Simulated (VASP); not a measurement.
Wanted: the native input for a VASP 6.6.1 run.

- Task: single point
- Functional: PBE
- Potentials or basis: VASP PAW PBE potentials, release 64 (O)
- Cutoff: 600 eV
- k mesh: 10 × 10 × 10
- Occupations: gaussian, width 0.1 eV
- Spin: no spin polarisation
- Dipole correction: no
- Further INCAR settings: ALGO = Normal; EDIFF = 1e-06; NBANDS = 13

The structure of O lies in POSCAR:

```
O
1.0
    0.0000000000      2.3132694782      2.3132694782
    2.3132694782      0.0000000000      2.3132694782
    2.3132694782      2.3132694782      0.0000000000
O
2
Direct
    0.2500000000      0.2500000000      0.2500000000
    0.0000000000      0.0000000000      0.0000000000
```

One way to write it, as run:

INCAR

```
SYSTEM = O
PREC = Accurate
ENCUT = 600
EDIFF = 1E-6
ISMEAR = 0
SIGMA = 0.1
LREAL = .False.
LASPH = .True.
NELM = 120
ALGO = Normal
ISIF = 2
LWAVE = .False.
LCHARG = .False.
GGA = PE
NBANDS = 13
GGA_COMPAT = .False.
```

KPOINTS

```
regular mesh
0
Gamma
  10 10 10
  0 0 0
```

Potentials or basis: VASP PAW PBE potentials, release 64 (O).

Run with:

```console
$ cat potpaw_PBE.64/O/POTCAR > POTCAR
$ mpirun -np 1 vasp_std > vasp.out
```

Results of the run:

```
Pressure               : -12.8 GPa
Band gap on the k mesh : zero (bands 6 and 7 overlap by 0.85 eV)
```

Caveat: the cell stands under tension.

It took 16 s on 1 thread of Intel(R) Xeon(R) Platinum 8259CL CPU @ 2.50GHz (Skylake/Cascade Lake), with other jobs on the host, peak memory 0.15 GiB.
